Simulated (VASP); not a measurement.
# Pb in VASP: notebook

The runs below take Pb through single point, with PBE-based screened hybrid with 25 % exact exchange, PBEsol.

Everything below comes from runs of VASP 6.6.1. Logs are shortened: lines on timing, memory, paths and dates and some standing lists are left out, and cuts for length are marked.

## (1) The cell of the first run

Symmetry: Fm-3m, No. 225, cubic system. Conventional cell: a = 4.950 Å, b = 4.950 Å, c = 4.950 Å, α = 90.00°, β = 90.00°, γ = 90.00°. Within 4.6 Å of Pb (site symmetry m-3m) lie 12 Pb at 3.50 Å.

## (2) Single point, PBE-based screened hybrid with 25 % exact exchange

Contents of POSCAR:

```
Pb
1.0
    0.0000000000      2.4750200000      2.4750200000
    2.4750200000      0.0000000000      2.4750200000
    2.4750200000      2.4750200000      0.0000000000
Pb
1
Direct
    0.0000000000      0.0000000000      0.0000000000
```

Contents of INCAR.step1:

```
SYSTEM = Pb
PREC = Accurate
ENCUT = 400
EDIFF = 1E-5
ISMEAR = -1
SIGMA = 0.1
LREAL = .FALSE.
LASPH = .TRUE.
NELM = 120
ALGO = Normal
ISIF = 2
LWAVE = .TRUE.
LCHARG = .FALSE.
GGA = PE
NBANDS = 13
GGA_COMPAT = .FALSE.
```

Contents of INCAR.step2:

```
SYSTEM = Pb
PREC = Accurate
ENCUT = 400
EDIFF = 1E-6
ISMEAR = -1
SIGMA = 0.1
LREAL = .FALSE.
LASPH = .TRUE.
NELM = 120
ALGO = Normal
ISIF = 2
LWAVE = .FALSE.
LCHARG = .FALSE.
GGA = PE
LHFCALC = .TRUE.
AEXX = 0.25
HFSCREEN = 0.3
PRECFOCK = Normal
ISTART = 1
NBANDS = 13
GGA_COMPAT = .FALSE.
```

Contents of KPOINTS:

```
regular mesh
0
G
  7 7 7
  0 0 0
```

Potentials or basis: VASP PAW PBE potentials, release 64 (Pb_d).

The run is started by

```
cat potpaw_PBE.64/Pb_d/POTCAR > POTCAR
cp INCAR.step1 INCAR
mpirun -np 1 vasp_std > vasp.out
cp INCAR.step2 INCAR
mpirun -np 1 vasp_std > vasp.out
```

OUTCAR:

```text
SYSTEM = Pb
   PREC = Accurate
   ENCUT = 400
   EDIFF = 1E-6
   ISMEAR = -1
   LREAL = .FALSE.
   LASPH = .TRUE.
   NELM = 120
   ISIF = 2
   GGA = PE
   LHFCALC = .TRUE.
   AEXX = 0.25
   HFSCREEN = 0.3
   PRECFOCK = Normal
   ISTART = 1

 ion  position               nearest neighbor table
   1  0.000  0.000  0.000-

  LATTYP: Found a face centered cubic cell.
 ALAT       =     4.9500400000

  Lattice vectors:

 A1 = (   0.0000000000,   2.4750200000,   2.4750200000)
 A2 = (   2.4750200000,   0.0000000000,   2.4750200000)
 A3 = (   2.4750200000,   2.4750200000,   0.0000000000)

Analysis of symmetry for initial positions (statically):
=====================================================================
 Subroutine PRICEL returns:
 Original cell was already a primitive cell.

 Routine SETGRP: Setting up the symmetry group for a
 face centered cubic supercell.

 Subroutine GETGRP returns: Found 48 space group operations
 (whereof 48 operations were pure point group operations)
 out of a pool of 48 trial point group operations.

The static configuration has the point symmetry O_h .

Analysis of symmetry for dynamics (positions and initial velocities):
=====================================================================
 Subroutine PRICEL returns:
 Original cell was already a primitive cell.

 Routine SETGRP: Setting up the symmetry group for a
 face centered cubic supercell.

 Subroutine GETGRP returns: Found 48 space group operations
 (whereof 48 operations were pure point group operations)
 out of a pool of 48 trial point group operations.

The dynamic configuration has the point symmetry O_h .

 Subroutine INISYM returns: Found 48 space group operations
 (whereof 48 operations are pure point group operations),
 and found     1 'primitive' translations

----------------------------------------------------------------------------------------

                                     Primitive cell

  volume of cell :      30.3226

  direct lattice vectors                    reciprocal lattice vectors
     0.000000000  2.475020000  2.475020000    -0.202018570  0.202018570  0.202018570
     2.475020000  0.000000000  2.475020000     0.202018570 -0.202018570  0.202018570
     2.475020000  2.475020000  0.000000000     0.202018570  0.202018570 -0.202018570

  length of vectors
     3.500206851  3.500206851  3.500206851     0.349906427  0.349906427  0.349906427

  position of ions in fractional coordinates (direct lattice)
     0.000000000  0.000000000  0.000000000

  ion indices of the primitive-cell ions
   primitive index   ion index
                 1           1

----------------------------------------------------------------------------------------

 KPOINTS: regular mesh

Automatic generation of k-mesh.
 Grid dimensions read from file:
 generate k-points for:    7    7    7

 Generating k-lattice:

  Cartesian coordinates                     Fractional coordinates (reciprocal lattice)
    -0.028859796  0.028859796  0.028859796     0.142857143  0.000000000  0.000000000
     0.028859796 -0.028859796  0.028859796     0.000000000  0.142857143  0.000000000
     0.028859796  0.028859796 -0.028859796     0.000000000  0.000000000  0.142857143

  Length of vectors
     0.049986632  0.049986632  0.049986632

  Shift w.r.t. Gamma in fractional coordinates (k-lattice)
     0.000000000  0.000000000  0.000000000

 Subroutine IBZKPT returns following result:
 ===========================================

 Found     20 irreducible k-points:

 Following reciprocal coordinates:
            Coordinates               Weight
  0.000000  0.000000  0.000000      1.000000
  0.142857  0.000000  0.000000      8.000000
  0.285714  0.000000  0.000000      8.000000
  0.428571  0.000000  0.000000      8.000000
  0.142857  0.142857  0.000000      6.000000
  0.285714  0.142857  0.000000     24.000000
[... 12 lines left out ...]
 -0.428571  0.428571  0.142857     24.000000
 -0.285714  0.428571  0.142857     24.000000
   k-points           NKPTS =     20   k-points in BZ     NKDIM =    343   number of bands    NBANDS=     13
   number of dos      NEDOS =    301   number of ions     NIONS =      1
   total plane-waves  NPLWV =  13824
   dimension x,y,z NGX =    24 NGY =   24 NGZ =   24
   dimension x,y,z NGXF=    48 NGYF=   48 NGZF=   48
   ions per type =               1
   NGX,Y,Z   is equivalent  to a cutoff of  11.40, 11.40, 11.40 a.u.
   NGXF,Y,Z  is equivalent  to a cutoff of  22.80, 22.80, 22.80 a.u.
 SYSTEM =  Pb
   PREC   = accura    normal or accurate (medium, high low for compatibility)
   ISTART =      1    job   : 0-new  1-cont  2-samecut
   ICHARG =      0    charge: 1-file 2-atom 10-const
   ISPIN  =      1    spin polarized calculation?
   LNONCOLLINEAR =      F non collinear calculations
   LSORBIT =      F    spin-orbit coupling
   LASPH  =      T    aspherical Exc in radial PAW
   ENCUT  =  400.0 eV  29.40 Ry    5.42 a.u.   5.71  5.71  5.71*2*pi/ulx,y,z
   NELM   =    120;   NELMIN=  2; NELMDL=  0     # of ELM steps
   EDIFF  = 0.1E-05   stopping-criterion for ELM
   LREAL  =      F    real-space projection
   EDIFFG = 0.1E-04   stopping-criterion for IOM
   NSW    =      0    number of steps for IOM
   IBRION =     -1    ionic relax: 0-MD 1-quasi-New 2-CG
   NFREE  =      0    steps in history (QN), initial steepest desc. (CG)
   ISIF   =      2    stress and relaxation
   ISYM   =      3    0-nonsym 1-usesym 2-fastsym
   POTIM  = 0.5000    time-step for ionic-motion
   TEBEG  =    0.0;   TEEND  =   0.0 temperature during run
   PSTRESS=    0.0 pullay stress
   NELECT =      14.0000    total number of electrons
   NUPDOWN=      -1.0000    fix difference up-down
   EMIN   =  10.00;   EMAX   =-10.00  energy-range for DOS
   EFERMI =   0.00;   METHOD = LEGACY
   ISMEAR =    -1;   SIGMA  =   0.10  broadening in eV -4-tet -1-fermi 0-gaus
   EFERMI_NEDOS =   21; number of points for ismear=-14 and -15
   IALGO  =     38    algorithm
   IMIX   =      1    mixing-type and parameters
     AMIX     =   0.40;   BMIX     =  1.00
     AMIX_MAG =   1.60;   BMIX_MAG =  1.00
  volume/ion in A,a.u.               =      30.32       204.63
  Fermi-wavevector in a.u.,A,eV,Ry     =   1.265306  2.391081 21.782907  1.600999
  Thomas-Fermi vector in A             =   2.398566
   LORBIT       =      0    0 simple, 1 ext, 2 COOP (PROOUT), +10 PAW based schemes
   GGA     = PE    functional components
   LHFCALC =     T    Hartree Fock is set to
   PRECFOCK=normal    Normal, Fast or Accurate (Low or Medium for compatibility)
   ENCUT4O =  -1.0   cutoff for four orbital integrals eV
   NKREDX  =     1    reduce k-point grid by
   NKREDY  =     1    reduce k-point grid by
   NKREDZ  =     1    reduce k-point grid by
   AEXX    =    0.2500 exact exchange contribution
   HFSCREEN=    0.3000 screening length (either q_TF or 0.3 A-1)
   HFSCREENC=   0.3000 screening length for correlation (either q_TF or 0.3 A-1)
   ENCUTFOCK=  -1.0 apply spherical cutoff to Coloumb kernel
   IVDW    =     0    specifies the selected vdW correction
   LEPSILON=     F    determine dielectric tensor
   LRPA    =     F    only Hartree local field effects (RPA)
 non-spin polarized calculation
  energy-cutoff  :      400.00
  volume of cell :       30.32
 maximum number of plane-waves:       560
  NGX = 18; NGY = 18; NGZ = 18

 number of electron      14.0000006 magnetization

 Free energy of the ion-electron system (eV)
  ---------------------------------------------------
  ext. energy  EPLUGINS =         0.00000000
  ---------------------------------------------------
  free energy    TOTEN  =        -3.96946149 eV

  energy without entropy =       -3.95882502  energy(sigma->0) =       -3.96414326

 E-fermi :   7.2694     XC(G=0):  -8.5870

 val. band max:        7.0541001194   @ k =   0.4286   0.2857   0.1429
 cond. band min:       7.5384058278   @ k =  -0.4286   0.4286   0.0000
 fundamental gap:      0.4843057084
 Fermi energy:         7.2694447196

 k-point     1 :       0.0000    0.0000    0.0000
  band No.  band energies     occupation
      1     -11.6082      2.00000
      2     -11.6082      2.00000
      3     -11.6082      2.00000
      4     -11.4617      2.00000
      5     -11.4617      2.00000
      6      -5.6685      2.00000
      7      15.2442      0.00000
      8      15.2442      0.00000
      9      15.2443      0.00000
     10      17.5638      0.00000
     11      19.2119      0.00000
     12      20.2896      0.00000
     13      20.2896      0.00000

 k-point     2 :       0.1429    0.0000    0.0000
  band No.  band energies     occupation
      1     -11.6103      2.00000
      2     -11.5830      2.00000
      3     -11.5830      2.00000
      4     -11.4597      2.00000
      5     -11.4597      2.00000
      6      -5.2289      2.00000
      7      11.6221      0.00000
      8      14.7651      0.00000
      9      14.7651      0.00000
     10      17.0111      0.00000
     11      20.5599      0.00000
     12      21.0820      0.00000
     13      21.0872      0.00000

 k-point     3 :       0.2857    0.0000    0.0000
  band No.  band energies     occupation
      1     -11.6224      2.00000
      2     -11.5738      2.00000
      3     -11.5738      2.00000
      4     -11.4059      2.00000
      5     -11.4059      2.00000
      6      -3.9238      2.00000
      7       6.9493      1.92175
      8      13.9256      0.00000
      9      13.9256      0.00000
     10      16.6729      0.00000
     11      18.9014      0.00000
     12      19.8631      0.00000
     13      19.8631      0.00000
[... 241 lines left out ...]
 k-point    19 :      -0.4286    0.4286    0.1429
  band No.  band energies     occupation
      1     -11.6894      2.00000
      2     -11.6281      2.00000
      3     -11.4214      2.00000
      4     -11.3573      2.00000
      5     -11.3068      2.00000
      6      -0.4758      2.00000
      7       4.8887      2.00000
      8       7.7466      0.01679
      9       8.4973      0.00001
     10      15.9070      0.00000
     11      16.8511      0.00000
     12      22.4674      0.00000
     13      25.3641      0.00000

 k-point    20 :      -0.2857    0.4286    0.1429
  band No.  band energies     occupation
      1     -11.6352      2.00000
      2     -11.5513      2.00000
      3     -11.4929      2.00000
      4     -11.4133      2.00000
      5     -11.3083      2.00000
      6      -0.0358      2.00000
      7       5.3488      2.00000
      8       5.6239      2.00000
      9       8.7637      0.00000
     10      16.7874      0.00000
     11      20.4049      0.00000
     12      21.3140      0.00000
     13      21.5837      0.00000

------------------------ aborting loop because EDIFF is reached ----------------------------------------

  FORCE on cell =-STRESS in cart. coord.  units (eV):
  Direction    XX          YY          ZZ          XY          YZ          ZX
  --------------------------------------------------------------------------------------
  -------------------------------------------------------------------------------------
  Total        0.3197046      0.3197046      0.3197046      0.0000000      0.0000000      0.0000000
  in kB       16.8924762     16.8924762     16.8924762      0.0000000      0.0000000      0.0000000
  external PRESSURE =      16.8924762 kB  Pullay stress =       0.0000000 kB

 VOLUME and BASIS-vectors are now :
 -----------------------------------------------------------------------------
  energy-cutoff  :      400.00
  volume of cell :       30.32
      direct lattice vectors                 reciprocal lattice vectors
     0.000000000  2.475020000  2.475020000    -0.202018570  0.202018570  0.202018570
     2.475020000  0.000000000  2.475020000     0.202018570 -0.202018570  0.202018570
     2.475020000  2.475020000  0.000000000     0.202018570  0.202018570 -0.202018570

 POSITION                                       TOTAL-FORCE (eV/Angst)
 -----------------------------------------------------------------------------------
      0.00000      0.00000      0.00000         0.000000      0.000000      0.000000
 -----------------------------------------------------------------------------------
    total drift:                                0.000003      0.000001      0.000000

  FREE ENERGIE OF THE ION-ELECTRON SYSTEM (eV)
  ---------------------------------------------------
  free  energy   TOTEN  =        -3.9694614914 eV

  energy  without entropy=       -3.9588250244  energy(sigma->0) =       -3.96414326
```

Wall time 26 min (1 thread of AMD EPYC 7R13 (Zen 3), shared host); peak memory 0.22 GiB.

Results:

```yaml
Free_energy: -3.9695 eV
Pressure: 1.7 GPa
Band_gap_on_the_k_mesh: zero (bands 7 and 8 overlap by 9.62 eV)
```

Caveat: the PAW data sets were made with another functional, which shifts forces and pressure a little; spin-orbit coupling is left out, which moves the levels of the heavy elements.

## (3) Single point, PBEsol

Contents of INCAR:

```
SYSTEM = Pb
ALGO = Normal
EDIFF = 1E-6
ENCUT = 500
GGA = PS
GGA_COMPAT = .False.
ISIF = 2
ISMEAR = -1
LASPH = .True.
LCHARG = .False.
LREAL = .False.
LWAVE = .False.
NBANDS = 13
NELM = 120
PREC = Accurate
SIGMA = 0.05
```

Contents of KPOINTS:

```
k-points
0
Gamma
  8 8 8
  0 0 0
```

POSCAR is that of step 2.

Potentials or basis: VASP PAW PBE potentials, release 64 (Pb_d).

The run is started by

```
cat potpaw_PBE.64/Pb_d/POTCAR > POTCAR
mpirun -np 1 vasp_std > vasp.out
```

Wall time 19 s (1 thread of Intel Xeon 8259CL, shared host); peak memory 0.16 GiB.

The run converged. Its results:

```yaml
Free_energy: -4.0147 eV
Pressure: -0.4 GPa
Band_gap_on_the_k_mesh: zero (bands 7 and 8 overlap by 8.80 eV)
```

Levels at points of the mesh, in eV from the Fermi level:
```
           k point  band 4  band 5  band 6  band 7  band 8  band 9  band 10  band 11
(0.00, 0.00, 0.00)  -16.79  -16.79  -11.72    7.46    7.46    7.46     9.81    11.36
(0.50, 0.00, 0.00)  -16.66  -16.66   -8.09   -4.17    5.62    5.62     9.27     9.51
(0.50, 0.50, 0.00)  -16.62  -16.62   -6.68   -3.24    2.09    2.09     5.41     6.69
```

Caveat: the PAW data sets were made with another functional, which shifts forces and pressure a little; spin-orbit coupling is left out, which moves the levels of the heavy elements.

## (4) Single point, PBEsol

Contents of INCAR:

```
SYSTEM = Pb
PREC = Accurate ; ENCUT = 500
EDIFF = 1E-6 ; ISMEAR = -1
SIGMA = 0.05 ; LREAL = .FALSE.
LASPH = .TRUE. ; NELM = 120
ALGO = Normal ; ISIF = 2
LWAVE = .FALSE. ; LCHARG = .FALSE.
GGA = PS ; NBANDS = 13
GGA_COMPAT = .FALSE.
```

Contents of KPOINTS:

```
regular mesh
0
G
  8 8 8
  0 0 0
```

Contents of POSCAR:

```
Pb
1.0
   -0.0495004000      2.4750200000      2.4750200000
    2.4750200000     -0.0495004000      2.4750200000
    2.4255196000      2.4255196000      0.0000000000
Pb
1
Direct
    0.0000000000      0.0000000000      0.0000000000
```

The run is started by

```
cat potpaw_PBE.64/Pb_d/POTCAR > POTCAR
mpirun -np 1 vasp_std > vasp.out
```

Wall time 54 s (1 thread of Intel Xeon 8259CL, shared host); peak memory 0.17 GiB.

The run converged. Its results:

```yaml
Free_energy: -4.0109 eV
Pressure: -0.4 GPa
Band_gap_on_the_k_mesh: zero (bands 7 and 8 overlap by 8.35 eV)
```

Stress tensor (GPa, compression positive):
```
-0.27  0.87  0.00
 0.87 -0.27  0.00
 0.00  0.00 -0.64
```

Levels at points of the mesh, in eV from the Fermi level:
| k point | band 5 | band 6 | band 7 | band 8 | band 9 | band 10 |
| --- | --- | --- | --- | --- | --- | --- |
| (0.00, 0.00, 0.00) | -16.82 | -11.75 | 7.00 | 7.35 | 7.89 | 9.88 |
| (0.50, 0.00, 0.00) | -16.68 | -8.29 | -4.25 | 5.71 | 5.93 | 9.40 |
| (0.50, 0.50, 0.00) | -16.65 | -6.72 | -3.27 | 1.60 | 2.54 | 5.26 |
| (0.00, 0.00, 0.50) | -16.67 | -7.94 | -4.16 | 5.29 | 5.45 | 9.16 |
| (0.50, 0.00, 0.50) | -16.64 | -6.69 | -3.27 | 2.06 | 2.07 | 5.39 |

Caveat: the PAW data sets were made with another functional, which shifts forces and pressure a little; spin-orbit coupling is left out, which moves the levels of the heavy elements.

## (5) Summary

```tsv
level	cell	k mesh	cutoff (eV)	smearing	grid for exact exchange (PRECFOCK)	share of exact exchange	screening parameter	gap on the mesh (eV)	pressure (GPa)
PBE-based screened hybrid with 25 % exact exchange	a = 3.500 Å, angles 60.0°, 1 atom	7 × 7 × 7	400	fermi-dirac 0.1 eV	Normal	0.25	0.3 1/Å	none	1.7
PBEsol	a = 3.500 Å, angles 60.0°, 1 atom	8 × 8 × 8	500	fermi-dirac 0.05 eV	-	-	-	none	-0.4
PBEsol	a = 3.501, b = 3.501, c = 3.430 Å, angles 60.7, 60.7, 61.3°, 1 atom	8 × 8 × 8	500	fermi-dirac 0.05 eV	-	-	-	none	-0.4
```

Alike in all rows: task single point; potentials or basis VASP PAW PBE potentials, release 64 (Pb_d); no spin polarisation.

Caveats: the PAW data sets were made with another functional, which shifts forces and pressure a little; spin-orbit coupling is left out, which moves the levels of the heavy elements.

Absolute energies hang on the potentials; compare differences alone.

The gap in the log of VASP goes by the Fermi energy; the results here count the filled bands.